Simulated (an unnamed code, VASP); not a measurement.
# Two plane-wave programs on BiTe

```
Bi Te
1.0
     4.57254    0.00000    0.00000
     0.00000    4.57254    0.00000
     0.00000    0.00000   24.69982
Bi Te
4 4
Direct
  0.50000 0.50000 0.30417
  0.00000 0.00000 0.43423
  0.50000 0.50000 0.56577
  0.00000 0.00000 0.69583
  0.00000 0.00000 0.30960
  0.50000 0.50000 0.42762
  0.00000 0.00000 0.57238
  0.50000 0.50000 0.69040
```

Alike in both runs: functional r2SCAN; k mesh 8 × 8 × 1; occupations gaussian, width 0.1 eV; no spin polarisation.

The unnamed code relaxed the structure, and its values are those at the end. VASP's run is a single point on that final structure, the one shown.

|  | VASP | unnamed code |
| --- | --- | --- |
| version | VASP 6.6.1 | unnamed code |
| potentials or method | VASP PAW PBE potentials, release 64 (Bi_d, Te) | scalar-relativistic, plane waves, PAW |
| plane-wave cutoff (eV) | 520 | 500 |
| valence electrons in the cell | 84 | 124 |

```csv
,VASP,unnamed code,unnamed code less VASP
gap on the k mesh at the Fermi level (eV),none,none,-
rms of the force components (eV/Å),0.003,0.005,+0.0023
```

VASP's potentials were made for PBE, not for r2SCAN. A gap of «none» marks a metal or a gap that the smearing closes. The functional is the same, so the differences come from potentials, cutoffs and numerics. VASP's potentials hold 84 valence electrons a cell and the unnamed code's 124, so a difference there can come from the potentials and not from the codes. The unnamed code's warnings: xc potential rough in thin density.

Spin-orbit coupling is off throughout.

Cost of the runs:

|  | unnamed code | VASP |
| --- | --- | --- |
| wall time | 141 s | not given |
| run on | 2 threads | 1 core |
| processor | Intel Xeon 6975P-C (Granite Rapids) | Intel Xeon 6975P-C (Granite Rapids) |
| launch command | `dft run input.yaml --threads 2 --pin off --max-ram 5120MiB --backend cpu --events-out ev --progress --plain --runs-dir out` | `mpirun -np 1 vasp_std > vasp.out` |

Each run was timed once on a shared host, so it is rough. The unnamed code's time covers its whole relaxation, of 4 steps. The unnamed code was a development build.
